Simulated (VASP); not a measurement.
# MgZrH4 in VASP: notebook, part 2 of 2

VASP 6.6.1. Earlier steps stand in the parts before.

### Step 3. Single point, PBE

This run uses another cell than the first one, of 8.85 Å³/atom.

INCAR

```
PREC = Accurate
ENCUT = 600
EDIFF = 1E-6
ISMEAR = 0
SIGMA = 0.15
LREAL = False
LASPH = True
NELM = 120
ALGO = Normal
ISIF = 2
LWAVE = False
LCHARG = False
GGA = PE
NBANDS = 18
GGA_COMPAT = False
```

KPOINTS

```
regular mesh
0
Gamma
  3 3 3
```

POSCAR

```
MgZrH4
1.0
    2.2377734268     -2.2922486523      0.4907486884
    2.2377734268      2.2922486523      0.4907486884
   -1.1052368769      0.0000000000      4.9335414403
Mg Zr H
1 1 4
Direct
    0.6253715371      0.3746284629      0.0000000000
    0.1254017214      0.8745982786      0.5000000000
    1.1248907158      0.3732908771      0.2417573597
    0.1259379681      0.3758730254      0.7582854957
    0.6241269746      0.8740620319      0.2417145043
    0.6267091229     -0.1248907158      0.7582426403
```

Potentials or basis: VASP PAW PBE potentials, release 64 (Mg, Zr_sv, H).

The run is started by

```console
$ cat potpaw_PBE.64/Mg/POTCAR potpaw_PBE.64/Zr_sv/POTCAR potpaw_PBE.64/H/POTCAR > POTCAR
$ mpirun -np 1 vasp_std > vasp.out
```

OUTCAR:

```text
PREC = Accurate
   ENCUT = 600
   EDIFF = 1E-6
   ISMEAR = 0
   LREAL = False
   LASPH = True
   NELM = 120
   ISIF = 2
   GGA = PE

 ion  position               nearest neighbor table
   1  0.625  0.375  0.000-   4 2.03   5 2.03   3 2.03   6 2.03   6 2.03   3 2.03   5 2.03   4 2.03
                             2 3.40   2 3.40   2 3.41   2 3.41   2 3.41   2 3.41   2 3.42   2 3.42
   2  0.125  0.875  0.500-   3 2.08   6 2.08   6 2.08   3 2.08   4 2.08   5 2.08   5 2.08   4 2.08
                             1 3.40   1 3.40   1 3.41   1 3.41   1 3.41   1 3.41   1 3.42   1 3.42
   3  0.125  0.373  0.242-   1 2.03   1 2.03   2 2.08   2 2.08
   4  0.126  0.376  0.758-   1 2.03   1 2.03   2 2.08   2 2.08
   5  0.624  0.874  0.242-   1 2.03   1 2.03   2 2.08   2 2.08
   6  0.627  0.875  0.758-   1 2.03   1 2.03   2 2.08   2 2.08

  LATTYP: Found a base centered monoclinic cell.
 ALAT       =     4.5819053612
 B/A-ratio  =     1.0005656912
 C/A-ratio  =     1.1034331601
 COS(beta)  =    -0.0045016195

  Lattice vectors:

 A1 = (   2.2377734268,  -2.2922486523,   0.4907486884)
 A2 = (   2.2377734268,   2.2922486523,   0.4907486884)
 A3 = (  -1.1052368769,   0.0000000000,   4.9335414403)

Analysis of symmetry for initial positions (statically):
=====================================================================
 Subroutine PRICEL returns:
 Original cell was already a primitive cell.

 Routine SETGRP: Setting up the symmetry group for a
 base centered monoclinic supercell.

 Subroutine GETGRP returns: Found  2 space group operations
 (whereof  2 operations were pure point group operations)
 out of a pool of  4 trial point group operations.

The static configuration has the point symmetry C_2 .

Analysis of symmetry for dynamics (positions and initial velocities):
=====================================================================
 Subroutine PRICEL returns:
 Original cell was already a primitive cell.

 Routine SETGRP: Setting up the symmetry group for a
 base centered monoclinic supercell.

 Subroutine GETGRP returns: Found  2 space group operations
 (whereof  2 operations were pure point group operations)
 out of a pool of  4 trial point group operations.

The dynamic configuration has the point symmetry C_2 .

 Subroutine INISYM returns: Found  2 space group operations
 (whereof  2 operations are pure point group operations),
 and found     1 'primitive' translations

----------------------------------------------------------------------------------------

                                     Primitive cell

  volume of cell :      53.1001

  direct lattice vectors                    reciprocal lattice vectors
     2.237773427 -2.292248652  0.490748688     0.212973182 -0.218126423  0.047711328
     2.237773427  2.292248652  0.490748688     0.212973182  0.218126423  0.047711328
    -1.105236877  0.000000000  4.933541440    -0.042369690  0.000000000  0.193202280

  length of vectors
     3.240812872  3.240812872  5.055826312     0.308566174  0.308566174  0.197793609

  position of ions in fractional coordinates (direct lattice)
     0.625371537  0.374628463  1.000000000
     0.125401721  0.874598279  0.500000000
     0.124890716  0.373290877  0.241757360
     0.125937968  0.375873025  0.758285496
[... 44 lines left out ...]
  0.000000  0.000000  0.333333      2.000000
  0.333333  0.000000  0.333333      4.000000
 -0.333333 -0.000000  0.333333      4.000000
  0.333333  0.333333  0.333333      2.000000
 -0.333333  0.333333  0.333333      4.000000
 -0.333333 -0.333333  0.333333      2.000000
   k-points           NKPTS =     10   k-points in BZ     NKDIM =     10   number of bands    NBANDS=     18
   number of dos      NEDOS =    301   number of ions     NIONS =      6
   total plane-waves  NPLWV =  31360
   dimension x,y,z NGX =    28 NGY =   28 NGZ =   40
   dimension x,y,z NGXF=    56 NGYF=   56 NGZF=   80
   ions per type =               1   1   4
   NGX,Y,Z   is equivalent  to a cutoff of  14.36, 14.36, 13.15 a.u.
   NGXF,Y,Z  is equivalent  to a cutoff of  28.73, 28.73, 26.31 a.u.
 SYSTEM =  unknown system
   PREC   = accura    normal or accurate (medium, high low for compatibility)
   ISTART =      0    job   : 0-new  1-cont  2-samecut
   ICHARG =      2    charge: 1-file 2-atom 10-const
   ISPIN  =      1    spin polarized calculation?
   LNONCOLLINEAR =      F non collinear calculations
   LSORBIT =      F    spin-orbit coupling
   LASPH  =      T    aspherical Exc in radial PAW
   ENCUT  =  600.0 eV  44.10 Ry    6.64 a.u.   6.47  6.47 10.10*2*pi/ulx,y,z
   NELM   =    120;   NELMIN=  2; NELMDL= -5     # of ELM steps
   EDIFF  = 0.1E-05   stopping-criterion for ELM
   LREAL  =      F    real-space projection
   EDIFFG = 0.1E-04   stopping-criterion for IOM
   NSW    =      0    number of steps for IOM
   IBRION =     -1    ionic relax: 0-MD 1-quasi-New 2-CG
   NFREE  =      0    steps in history (QN), initial steepest desc. (CG)
   ISIF   =      2    stress and relaxation
   ISYM   =      2    0-nonsym 1-usesym 2-fastsym
   POTIM  = 0.5000    time-step for ionic-motion
   TEBEG  =    0.0;   TEEND  =   0.0 temperature during run
   PSTRESS=    0.0 pullay stress
   NELECT =      18.0000    total number of electrons
   NUPDOWN=      -1.0000    fix difference up-down
   EMIN   =  10.00;   EMAX   =-10.00  energy-range for DOS
   EFERMI =   0.00;   METHOD = LEGACY
   ISMEAR =     0;   SIGMA  =   0.15  broadening in eV -4-tet -1-fermi 0-gaus
   EFERMI_NEDOS =   21; number of points for ismear=-14 and -15
   IALGO  =     38    algorithm
   IMIX   =      4    mixing-type and parameters
     AMIX     =   0.40;   BMIX     =  1.00
     AMIX_MAG =   1.60;   BMIX_MAG =  1.00
  volume/ion in A,a.u.               =       8.85        59.72
  Fermi-wavevector in a.u.,A,eV,Ry     =   1.141477  2.157079 17.727977  1.302970
  Thomas-Fermi vector in A             =   2.278177
   LORBIT       =      0    0 simple, 1 ext, 2 COOP (PROOUT), +10 PAW based schemes
   GGA     = PE    functional components
   LHFCALC =     F    Hartree Fock is set to
   AEXX    =    0.0000 exact exchange contribution
   IVDW    =     0    specifies the selected vdW correction
   LEPSILON=     F    determine dielectric tensor
   LRPA    =     F    only Hartree local field effects (RPA)
 non-spin polarized calculation
 Gauss-broadening in eV      SIGMA  =   0.15
  energy-cutoff  :      600.00
  volume of cell :       53.10
 maximum number of plane-waves:      1792
 NGX is ok and might be reduce to    28

 number of electron      17.9999998 magnetization

 Free energy of the ion-electron system (eV)
  ---------------------------------------------------
  ext. energy  EPLUGINS =         0.00000000
  ---------------------------------------------------
  free energy    TOTEN  =       -25.70143327 eV

  energy without entropy =      -25.70096663  energy(sigma->0) =      -25.70119995

 E-fermi :   6.0861     XC(G=0): -10.2416

 val. band max:        5.8394151252   @ k =   0.0000   0.0000   0.0000
 cond. band min:       6.3813677662   @ k =  -0.3333   0.3333   0.0000
 fundamental gap:      0.5419526410
 Fermi energy:         6.0860656035

 k-point     1 :       0.0000    0.0000    0.0000
  band No.  band energies     occupation
      1     -43.2286      2.00000
      2     -21.3783      2.00000
      3     -21.0279      2.00000
      4     -21.0273      2.00000
      5      -4.0694      2.00000
      6       0.0566      2.00000
[... 187 lines left out ...]
      5      -1.0950      2.00000
      6       0.5161      2.00000
[... 10 lines left out ...]
     17      14.0221      0.00000
     18      15.1798      0.00000

------------------------ aborting loop because EDIFF is reached ----------------------------------------

  FORCE on cell =-STRESS in cart. coord.  units (eV):
  Direction    XX          YY          ZZ          XY          YZ          ZX
  --------------------------------------------------------------------------------------
  -------------------------------------------------------------------------------------
  Total       -0.0251720     -0.0333224      0.0285042      0.0000000      0.0000000      0.0224568
  in kB       -0.7595085     -1.0054281      0.8600506      0.0000000      0.0000000      0.6775836
  external PRESSURE =      -0.3016287 kB  Pullay stress =       0.0000000 kB

 VOLUME and BASIS-vectors are now :
 -----------------------------------------------------------------------------
  energy-cutoff  :      600.00
  volume of cell :       53.10
      direct lattice vectors                 reciprocal lattice vectors
     2.237773427 -2.292248652  0.490748688     0.212973182 -0.218126423  0.047711328
     2.237773427  2.292248652  0.490748688     0.212973182  0.218126423  0.047711328
    -1.105236877  0.000000000  4.933541440    -0.042369690  0.000000000  0.193202280

 POSITION                                       TOTAL-FORCE (eV/Angst)
 -----------------------------------------------------------------------------------
      2.23777     -0.57477      0.49075         0.000000     -0.000816      0.000000
      1.68515      1.71734      2.95752         0.000000     -0.000250     -0.000000
      0.84762      0.56939      1.43720         0.004316      0.000729     -0.003971
      0.28485      0.57291      3.98730        -0.004251     -0.000196      0.003041
      3.08546      0.57291      1.92774         0.004251     -0.000196     -0.003041
      2.52269      0.56939      4.47784        -0.004316      0.000729      0.003971
 -----------------------------------------------------------------------------------
    total drift:                               -0.000000     -0.000004      0.000000

  FREE ENERGIE OF THE ION-ELECTRON SYSTEM (eV)
  ---------------------------------------------------
  free  energy   TOTEN  =       -25.7014332658 eV

  energy  without entropy=      -25.7009666325  energy(sigma->0) =      -25.70119995
```

OSZICAR:

```text
N       E                     dE             d eps       ncg     rms          rms(c)
DAV:   1     0.109254631871E+03    0.10925E+03   -0.93327E+03   360   0.103E+03
DAV:   2    -0.206649855421E+02   -0.12992E+03   -0.12471E+03   446   0.256E+02
DAV:   3    -0.276802835330E+02   -0.70153E+01   -0.69728E+01   644   0.494E+01
DAV:   4    -0.277847582271E+02   -0.10447E+00   -0.10439E+00   418   0.546E+00
DAV:   5    -0.277865265711E+02   -0.17683E-02   -0.17683E-02   546   0.558E-01    0.170E+01
DAV:   6    -0.260939631848E+02    0.16926E+01   -0.17281E+00   406   0.894E+00    0.670E+00
DAV:   7    -0.257148462048E+02    0.37912E+00   -0.85912E-01   428   0.524E+00    0.106E+00
DAV:   8    -0.257010949890E+02    0.13751E-01   -0.78279E-02   426   0.184E+00    0.425E-01
DAV:   9    -0.257016180306E+02   -0.52304E-03   -0.56938E-03   414   0.525E-01    0.152E-01
DAV:  10    -0.257014694163E+02    0.14861E-03   -0.72844E-04   418   0.205E-01    0.527E-02
DAV:  11    -0.257014362490E+02    0.33167E-04   -0.15960E-04   424   0.715E-02    0.291E-02
DAV:  12    -0.257014336989E+02    0.25501E-05   -0.19578E-05   388   0.308E-02    0.663E-03
DAV:  13    -0.257014332658E+02    0.43305E-06   -0.54283E-07   268   0.552E-03
   1 F= -.25701433E+02 E0= -.25701200E+02  d E =-.466633E-03
```

Wall time 16 s (1 thread of Intel Xeon 8481C, shared host); peak memory 0.18 GiB.

Results:

```yaml
Free_energy: -25.7014 eV
Pressure: 0.0 GPa
Largest_force: 0.006 eV/Å
Band_gap_on_the_k_mesh: 0.54 eV (least direct gap 1.81 eV)
```

Forces in eV/Å, atoms in the order of the input:
```
Mg   0.000 -0.001  0.000
Zr   0.000  0.000  0.000
H    0.004  0.001 -0.004
H   -0.004  0.000  0.003
H    0.004  0.000 -0.003
H   -0.004  0.001  0.004
```

Caveat: the k points lie up to 0.65 Å⁻¹ apart. A k mesh can miss the band edges.

The gap in the log of VASP goes by the Fermi energy; the results here count the filled bands.